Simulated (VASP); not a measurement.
# Ti5WN6 (P-3m1) in VASP: single point with PBE

Aim: the single point of Ti5WN6 with PBE.

Everything below comes from runs of VASP 6.6.1. Logs are shortened: lines on timing, memory, paths and dates and some standing lists are left out, and cuts for length are marked.

## Step 1: The cell of the first run

Symmetry: P-3m1, No. 164, trigonal system. The conventional cell has a = 2.997 Å, b = 2.997 Å, c = 14.932 Å, α = 90.00°, β = 90.00°, γ = 120.00°. Ti (site symmetry 3m) has 6 N at 2.10 to 2.14 Å within 2.8 Å. Within 2.8 Å of Ti (site symmetry 3m) lie 6 N at 2.12 to 2.13 Å. Ti (site symmetry -3m) has 6 N at 2.12 Å within 2.8 Å. W (site symmetry -3m) has 6 N at 2.18 Å within 2.9 Å. N (site symmetry 3m) has 3 Ti at 2.14 Å and 3 W at 2.18 Å within 2.8 Å. N (site symmetry 3m) has 6 Ti at 2.10 to 2.13 Å within 2.8 Å. N (site symmetry 3m) has 6 Ti at 2.12 Å within 2.8 Å.

## Step 2: Single point, PBE

Input file INCAR:

```
ALGO     = Normal         # electronic algorithm
EDIFF    = 1E-6           # SCF threshold, eV
ENCUT    = 520            # plane-wave cutoff, eV
GGA      = PE             # functional
ISIF     = 2              # what is computed and relaxed
ISMEAR   = 0              # smearing method
LASPH    = T              # aspherical terms in the spheres
LCHARG   = F              # write CHGCAR
LREAL    = F              # projectors in reciprocal space
LWAVE    = F              # write WAVECAR
NBANDS   = 64             # bands
NELM     = 100            # most SCF steps
PREC     = Accurate       # precision mode
SIGMA    = 0.1            # smearing width, eV
```

Input file KPOINTS:

```
k-points
0
Gamma
  12 12 4
```

Input file POSCAR:

```
Ti5WN6
1.0
    2.9971225415      0.0000000000      0.0000000000
   -1.4985612708      2.5955842592      0.0000000000
    0.0000000000      0.0000000000     14.9317814887
Ti W N
5 1 6
Direct
    0.6666666667      0.3333333333      0.6730166093
    0.3333333333      0.6666666667      0.3269833907
    0.6666666667      0.3333333333      0.1645831200
    0.0000000000      0.0000000000      0.0000000000
    0.3333333333      0.6666666667      0.8354168800
    0.0000000000      0.0000000000      0.5000000000
    0.3333333333      0.6666666667      0.5885238084
    0.6666666667      0.3333333333      0.4114761916
    0.0000000000      0.0000000000      0.2475420062
    0.3333333333      0.6666666667      0.0819875372
    0.6666666667      0.3333333333      0.9180124628
    0.0000000000      0.0000000000      0.7524579938
```

Potentials or basis: VASP PAW PBE potentials, release 64 (Ti_sv, W_sv, N).

On the command line:

```sh
$ cat potpaw_PBE.64/Ti_sv/POTCAR potpaw_PBE.64/W_sv/POTCAR potpaw_PBE.64/N/POTCAR > POTCAR
$ mpirun -np 1 vasp_std > vasp.out
```

OUTCAR:

```text
EDIFF = 1E-6
   ENCUT = 520
   GGA = PE
   ISIF = 2
   ISMEAR = 0
   LASPH = T
   LREAL = F
   NELM = 100
   PREC = Accurate

 ion  position               nearest neighbor table
   1  0.667  0.333  0.673-  12 2.10  12 2.10  12 2.10   7 2.14   7 2.14   7 2.14   6 3.11   6 3.11
                             6 3.11
   2  0.333  0.667  0.327-   9 2.10   9 2.10   9 2.10   8 2.14   8 2.14   8 2.14   6 3.11   6 3.11
                             6 3.11
   3  0.667  0.333  0.165-  10 2.12  10 2.12  10 2.12   9 2.13   9 2.13   9 2.13
   4  0.000  0.000  0.000-  10 2.12  11 2.12  11 2.12  10 2.12  11 2.12  10 2.12
   5  0.333  0.667  0.835-  11 2.12  11 2.12  11 2.12  12 2.13  12 2.13  12 2.13
   6  0.000  0.000  0.500-   7 2.18   8 2.18   8 2.18   7 2.18   8 2.18   7 2.18   1 3.11   2 3.11
                             2 3.11   1 3.11   1 3.11   2 3.11
   7  0.333  0.667  0.589-   1 2.14   1 2.14   1 2.14   6 2.18   6 2.18   6 2.18
   8  0.667  0.333  0.411-   2 2.14   2 2.14   2 2.14   6 2.18   6 2.18   6 2.18
   9  0.000  0.000  0.248-   2 2.10   2 2.10   2 2.10   3 2.13   3 2.13   3 2.13
  10  0.333  0.667  0.082-   4 2.12   4 2.12   4 2.12   3 2.12   3 2.12   3 2.12
  11  0.667  0.333  0.918-   4 2.12   4 2.12   4 2.12   5 2.12   5 2.12   5 2.12
  12  0.000  0.000  0.752-   1 2.10   1 2.10   1 2.10   5 2.13   5 2.13   5 2.13

  LATTYP: Found a hexagonal cell.
 ALAT       =     2.9971225415
 C/A-ratio  =     4.9820390331

  Lattice vectors:

 A1 = (   2.9971225415,   0.0000000000,   0.0000000000)
 A2 = (  -1.4985612708,   2.5955842592,   0.0000000000)
 A3 = (   0.0000000000,   0.0000000000,  14.9317814887)

Analysis of symmetry for initial positions (statically):
=====================================================================
 Subroutine PRICEL returns:
 Original cell was already a primitive cell.

 Routine SETGRP: Setting up the symmetry group for a
 hexagonal supercell.

 Subroutine GETGRP returns: Found 12 space group operations
 (whereof 12 operations were pure point group operations)
 out of a pool of 24 trial point group operations.

The static configuration has the point symmetry D_3d.

Analysis of symmetry for dynamics (positions and initial velocities):
=====================================================================
 Subroutine PRICEL returns:
 Original cell was already a primitive cell.

 Routine SETGRP: Setting up the symmetry group for a
 hexagonal supercell.

 Subroutine GETGRP returns: Found 12 space group operations
 (whereof 12 operations were pure point group operations)
 out of a pool of 24 trial point group operations.

The dynamic configuration has the point symmetry D_3d.
[... 128 lines left out ...]
   TEBEG  =    0.0;   TEEND  =   0.0 temperature during run
   PSTRESS=    0.0 pullay stress
   NELECT =     104.0000    total number of electrons
   NUPDOWN=      -1.0000    fix difference up-down
   EMIN   =  10.00;   EMAX   =-10.00  energy-range for DOS
   EFERMI =   0.00;   METHOD = LEGACY
   ISMEAR =     0;   SIGMA  =   0.10  broadening in eV -4-tet -1-fermi 0-gaus
   EFERMI_NEDOS =   21; number of points for ismear=-14 and -15
   IALGO  =     38    algorithm
   IMIX   =      4    mixing-type and parameters
     AMIX     =   0.40;   BMIX     =  1.00
     AMIX_MAG =   1.60;   BMIX_MAG =  1.00
  volume/ion in A,a.u.               =       9.68        65.32
  Fermi-wavevector in a.u.,A,eV,Ry     =   1.577861  2.981726 33.873699  2.489647
  Thomas-Fermi vector in A             =   2.678479
   LORBIT       =      0    0 simple, 1 ext, 2 COOP (PROOUT), +10 PAW based schemes
   GGA     = PE    functional components
   LHFCALC =     F    Hartree Fock is set to
   AEXX    =    0.0000 exact exchange contribution
   IVDW    =     0    specifies the selected vdW correction
   LEPSILON=     F    determine dielectric tensor
   LRPA    =     F    only Hartree local field effects (RPA)
 non-spin polarized calculation
 Gauss-broadening in eV      SIGMA  =   0.10
  energy-cutoff  :      520.00
  volume of cell :      116.16
 maximum number of plane-waves:      3169
 NGX is ok and might be reduce to    24
   NGX = 11   NGY = 11   NGZ = 55

 number of electron     104.0000014 magnetization

 Free energy of the ion-electron system (eV)
  ---------------------------------------------------
  ext. energy  EPLUGINS =         0.00000000
  ---------------------------------------------------
  free energy    TOTEN  =      -119.25918620 eV

  energy without entropy =     -119.22810145  energy(sigma->0) =     -119.24364383

 E-fermi :  11.7221     XC(G=0): -13.1628

 val. band max:       11.7202937494   @ k =   0.0000   0.0000   0.0000
 cond. band min:      11.7314702893   @ k =   0.0833  -0.0000   0.2500
 fundamental gap:      0.0111765400
 Fermi energy:        11.7220655706

 k-point     1 :       0.0000    0.0000    0.0000
  band No.  band energies     occupation
      1     -63.8215      2.00000
      2     -46.2511      2.00000
      3     -46.2511      2.00000
      4     -46.1351      2.00000
      5     -46.0388      2.00000
      6     -46.0273      2.00000
[... 1597 lines left out ...]
     63      13.0435      0.00000
     64      13.2404      0.00000

 [... further k-points ...]
[... 5 lines left out ...]
  --------------------------------------------------------------------------------------
  -------------------------------------------------------------------------------------
  Total        0.4839149      0.4839149      0.4147707     -0.0000000      0.0000000     -0.0000000
  in kB        6.6746468      6.6746468      5.7209396     -0.0000000      0.0000000     -0.0000000
  external PRESSURE =       6.3567444 kB  Pullay stress =       0.0000000 kB

 VOLUME and BASIS-vectors are now :
 -----------------------------------------------------------------------------
  energy-cutoff  :      520.00
  volume of cell :      116.16
      direct lattice vectors                 reciprocal lattice vectors
     2.997122542  0.000000000  0.000000000     0.333653358  0.192634856  0.000000000
    -1.498561271  2.595584259  0.000000000     0.000000000  0.385269712  0.000000000
     0.000000000  0.000000000 14.931781489     0.000000000  0.000000000  0.066971245

 POSITION                                       TOTAL-FORCE (eV/Angst)
 -----------------------------------------------------------------------------------
      1.49856      0.86519     10.04934        -0.000000     -0.000000      0.002648
     -0.00000      1.73039      4.88244        -0.000000      0.000000     -0.002648
      1.49856      0.86519      2.45752         0.000000      0.000000     -0.002113
      0.00000      0.00000      0.00000         0.000000      0.000000      0.000000
     -0.00000      1.73039     12.47426         0.000000     -0.000000      0.002113
      0.00000      0.00000      7.46589         0.000000      0.000000      0.000000
     -0.00000      1.73039      8.78771        -0.000000     -0.000000      0.024384
      1.49856      0.86519      6.14407         0.000000      0.000000     -0.024384
      0.00000      0.00000      3.69624         0.000000     -0.000000     -0.003155
     -0.00000      1.73039      1.22422        -0.000000     -0.000000     -0.000435
      1.49856      0.86519     13.70756         0.000000      0.000000      0.000435
      0.00000      0.00000     11.23554        -0.000000      0.000000      0.003155
 -----------------------------------------------------------------------------------
    total drift:                               -0.000000      0.000000      0.000000

  FREE ENERGIE OF THE ION-ELECTRON SYSTEM (eV)
  ---------------------------------------------------
  free  energy   TOTEN  =      -119.2591862028 eV

  energy  without entropy=     -119.2281014500  energy(sigma->0) =     -119.24364383
```

It took 21 min on 1 thread of Oxide Virtual Turin-like, shared host; peak memory 0.48 GiB.

Results:

```
Free energy            : -119.2592 eV
Pressure               : 0.6 GPa
Largest force          : 0.024 eV/Å
Band gap on the k mesh : zero (band 52 reaches 12.41 eV, above the bottom of band 53 at 11.25 eV)
```

Forces on the atoms (eV/Å):
```
Ti   0.000  0.000  0.003
Ti   0.000  0.000 -0.003
Ti   0.000  0.000 -0.002
Ti   0.000  0.000  0.000
Ti   0.000  0.000  0.002
W    0.000  0.000  0.000
N    0.000  0.000  0.024
N    0.000  0.000 -0.024
N    0.000  0.000 -0.003
N    0.000  0.000  0.000
N    0.000  0.000  0.000
N    0.000  0.000  0.003
```

Caveat: spin-orbit coupling is left out, which moves the levels of the heavy elements.
